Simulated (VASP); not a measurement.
TcPt:

```
Tc Pt
1.0
     3.88500    0.00000    0.00000
     0.00000    3.88500    0.00000
     0.00000    0.00000    3.88500
Tc Pt
2 2
Cartesian
  0.0000 0.0000 0.0000
  0.0000 1.9425 1.9425
  1.9425 0.0000 1.9425
  1.9425 1.9425 0.0000
```

```yaml
Program: VASP 6.6.1
Task: relaxation of volume and atoms at fixed shape
Functional: LDA
Potentials_or_basis: VASP PAW LDA potentials, release 64 (Tc_pv, Pt)
Cutoff: 600 eV
k_mesh: 6 × 6 × 6
Occupations: fermi-dirac, width 0.05 eV
Spin: no spin polarisation
```

At the start: pressure -10.7 GPa; volume 14.66 Å³/atom.

Q: Where does the relaxation end?

A: Over 4 steps the energy falls by 17.0 meV/atom and the volume is 14.17 Å³/atom (-3.4 %); space group P4/mmm (No. 123, to 0.1 Å) before and after.

The path:
```
step  energy change (eV)  largest force (eV/Å)  pressure (GPa)  volume (Å³)
   1              0.0000                0.0000          -10.65        58.64
   2              0.7321                0.0000           48.36        50.75
   3             -0.0680                0.0000           -0.52        56.74
   4             -0.0681                0.0000           -0.11        56.67
```

Final structure:
```cif
data_structure
_symmetry_space_group_name_H-M 'P 1'
_symmetry_Int_Tables_number 1
_cell_length_a 3.8410
_cell_length_b 3.8410
_cell_length_c 3.8410
_cell_angle_alpha 90.000
_cell_angle_beta 90.000
_cell_angle_gamma 90.000
_cell_volume 56.67
loop_
_atom_site_label
_atom_site_type_symbol
_atom_site_fract_x
_atom_site_fract_y
_atom_site_fract_z
_atom_site_occupancy
Tc1 Tc 0.00000 0.00000 0.00000 1
Tc2 Tc 0.00000 0.50000 0.50000 1
Pt1 Pt 0.50000 0.00000 0.50000 1
Pt2 Pt 0.50000 0.50000 0.00000 1
```

Cost: the LDA cell relaxation behind this (4 atoms in its input) took 63 s of wall time on one MPI rank of Intel Xeon 6975P-C (Granite Rapids). Command: `mpirun -np 1 vasp_std > vasp.out`. The host was shared with other jobs, which can slow a run.
